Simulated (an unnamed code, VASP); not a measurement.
## Two plane-wave programs on Pt5Au

The input INCAR:

```
ALGO = Normal
DIPOL = 0.5 0.5 0.500
EDIFF = 1E-6
ENCUT = 520
GGA = PE
IDIPOL = 3
ISIF = 2
ISMEAR = -1
LASPH = T
LCHARG = T
LDAU = T
LDAUJ = 0 0
LDAUL = 2 -1
LDAUPRINT = 1
LDAUTYPE = 2
LDAUU = 4 0
LDIPOL = T
LELF = T
LMAXMIX = 4
LREAL = F
LVACPOTAV = T
LVHAR = T
LWAVE = F
NBANDS = 40
NELM = 150
PREC = Accurate
SIGMA = 0.08
```

The input KPOINTS:

```
k-points
0
Gamma
  13 13 1
```

The input POSCAR:

```
Pt5Au
1.0
    2.8080030017      0.0000000000      0.0000000000
   -1.4040015008      2.4318019334      0.0000000000
    0.0000000000      0.0000000000     27.4636000000
Pt Au
5 1
Direct
    0.1666666667      0.3333333333      0.2911533011
    0.5000000000      1.0000000000      0.3754613679
    0.1666666667      0.3333333333      0.5414558526
    0.5000000000      1.0000000000      0.6245386315
    0.8333333333      0.6666666667      0.7088466978
    0.8333333333      0.6666666667      0.4585441484
```

Input for the unnamed code:

```yaml
crystal:
  lattice:
    - [2.8080030017, 0.0, 0.0]
    - [-1.4040015008, 2.4318019334, 0.0]
    - [0.0, 0.0, 27.4636]
  atoms:
    - { symbol: Pt, position: [0.1666666667, 0.3333333333, 0.2911533011] }
    - { symbol: Pt, position: [0.5, 1.0, 0.3754613679] }
    - { symbol: Au, position: [0.8333333333, 0.6666666667, 0.4585441484] }
    - { symbol: Pt, position: [0.1666666667, 0.3333333333, 0.5414558526] }
    - { symbol: Pt, position: [0.5, 1.0, 0.6245386315] }
    - { symbol: Pt, position: [0.8333333333, 0.6666666667, 0.7088466978] }
kpoints:
  mp_grid: { grid: [13, 13, 1] }
scf:
  occupations: { method: fermi_dirac, width: 0.08 }
  convergence: { dr2_threshold: 1.0e-08 }
hamiltonian:
  xc: pbe
  pseudopotentials: { kind: paw }
  hubbard: { sites: [{ species: Pt, l: d, u_eff: 4.0 }], double_counting: fll }
output:
  forces: true
  stress: true
  eigenvalues: true
  write_density: true
  write_potential: true
  elf: true
  volumetric_format: npy
efield:
  axis: 3
  amplitude: 0
  dipole_correction: true
basis:
  ecutwfc: "58.8 Ry"
```

Alike in both runs: task single point; functional PBE; k mesh 13 × 13 × 1; occupations fermi-dirac, width 0.08 eV; no spin polarisation; Hubbard terms Pt d U = 4.0 eV.

|  | VASP | unnamed code |
| --- | --- | --- |
| version | VASP 6.6.1 | unnamed code |
| potentials or method | VASP PAW PBE potentials, release 64 (Pt, Au) | PAW with the unnamed code's default frozen-core files, scalar-relativistic |
| plane-wave cutoff (eV) | 520 | 800 |
| valence electrons in the cell | 61 | 109 |

```tsv
	VASP	unnamed code	unnamed code less VASP
gap on the k mesh at the Fermi level (eV)	none	none	-
rms of the force components (eV/Å)	0.224	0.140	-0.0834
```

The programs project onto different local orbitals, so the same U acts differently, and such runs can settle in different states. A gap of «none» marks a metal or a gap that the smearing closes. VASP's potentials hold 61 valence electrons a cell and the unnamed code's 109, so a difference there can come from the potentials and not from the codes. The unnamed code's warnings: filled band counts differ across k points, stress scf threshold loose, xc potential rough in thin density.

Spin-orbit coupling is off throughout.

Time and hardware:

- unnamed code: 44 s of wall time on 2 threads of an Intel Xeon Platinum 8488C (Sapphire Rapids), started by `dft run input.yaml --threads 2 --pin off --max-ram 4096MiB --backend cpu --events-out ev --progress --plain --runs-dir out`.

Each run was timed once on a shared host, so it is rough. A run may also have computed things that aren't shown. The unnamed code was a development build. These times show the scale of the cost.
